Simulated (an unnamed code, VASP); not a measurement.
# SiO2 in VASP and in the unnamed code

Contents of INCAR:

```
  ALGO = Normal
  EDIFF = 1E-7
  ENCUT = 520
  ISIF = 2
  ISMEAR = 0
  LASPH = True
  LCHARG = False
  LREAL = False
  LWAVE = False
  NBANDS = 25
  NELM = 60
  PREC = Accurate
  SIGMA = 0.05
```

Contents of KPOINTS:

```
k-points
0
Gamma
  6 6 10
```

Contents of POSCAR:

```
SiO2
1.0
    4.0608360862      0.0000000000      0.0000000000
    0.0000000000      4.0608360862      0.0000000000
    0.0000000000      0.0000000000      2.6972073285
Si O
2 4
Direct
    0.5000000000      0.5000000000      0.5000000000
    0.0000000000      0.0000000000      0.0000000000
    0.6944252994      0.6944252994      0.0000000000
    0.1944252994      0.8055747006      0.5000000000
    0.3055747006      0.3055747006      0.0000000000
    0.8055747006      0.1944252994      0.5000000000
```

Input for the unnamed code:

```yaml
crystal:
  lattice:
    - [4.0608360862, 0.0, 0.0]
    - [0.0, 4.0608360862, 0.0]
    - [0.0, 0.0, 2.6972073285]
  atoms:
    - { symbol: Si, position: [0.5, 0.5, 0.5] }
    - { symbol: Si, position: [0.0, 0.0, 0.0] }
    - { symbol: O, position: [0.6944252994, 0.6944252994, 0.0] }
    - { symbol: O, position: [0.1944252994, 0.8055747006, 0.5] }
    - { symbol: O, position: [0.3055747006, 0.3055747006, 0.0] }
    - { symbol: O, position: [0.8055747006, 0.1944252994, 0.5] }
basis:
  ecutwfc: 520.0
kpoints:
  mp_grid: { grid: [6, 6, 10] }
hamiltonian:
  xc: lda
  pseudopotentials: { kind: paw, paw: { folder: soft_1 } }
scf:
  occupations: { method: gaussian, width: 0.05 }
output:
  forces: true
  stress: true
  eigenvalues: true
  write_density: true
  write_potential: true
  elf: true
  volumetric_format: npy
```

Alike in both runs: task single point; functional LDA; k mesh 6 × 6 × 10; occupations gaussian, width 0.05 eV; no spin polarisation.

```csv
,VASP,unnamed code
version,VASP 6.6.1,unnamed code
potentials or method,"VASP PAW LDA potentials, release 64 (Si, O), cutoff 520 eV","scalar-relativistic, plane waves, PAW"
valence electrons in the cell,32,32
```

```csv
,VASP,unnamed code,unnamed code less VASP
gap on the k mesh at the Fermi level (eV),6.02,6.06,+0.046
least direct gap on the mesh (eV),6.02,6.06,+0.046
pressure (GPa),11.5,10.3,-1.19
"traceless stress, the component that is largest in VASP (GPa)",-10.04,-10.57,-0.527
rms of the force components (eV/Å),0.180,0.171,-0.0092
```

LDA's correlation is that of Perdew and Zunger in VASP and of Perdew and Wang (1992) in the unnamed code. Atom by atom the forces differ by 0.009 eV/Å (rms over components).

Time and hardware:

|  | VASP | unnamed code |
| --- | --- | --- |
| wall time | not given | 6.8 s |
| run on | 1 core | 2 threads |
| processor | Intel Xeon 6975P-C | Arm Neoverse N1 |
| launch command | `mpirun -np 1 vasp_std > vasp.out` | `dft run input.yaml --threads 2 --pin off --max-ram 4096MiB --backend cpu --events-out ev --progress --plain --runs-dir out` |

Each time is that of a single run on a shared host, so it is rough. A run may also have computed things that aren't shown. The unnamed code was a development build. These times show the scale of the cost.
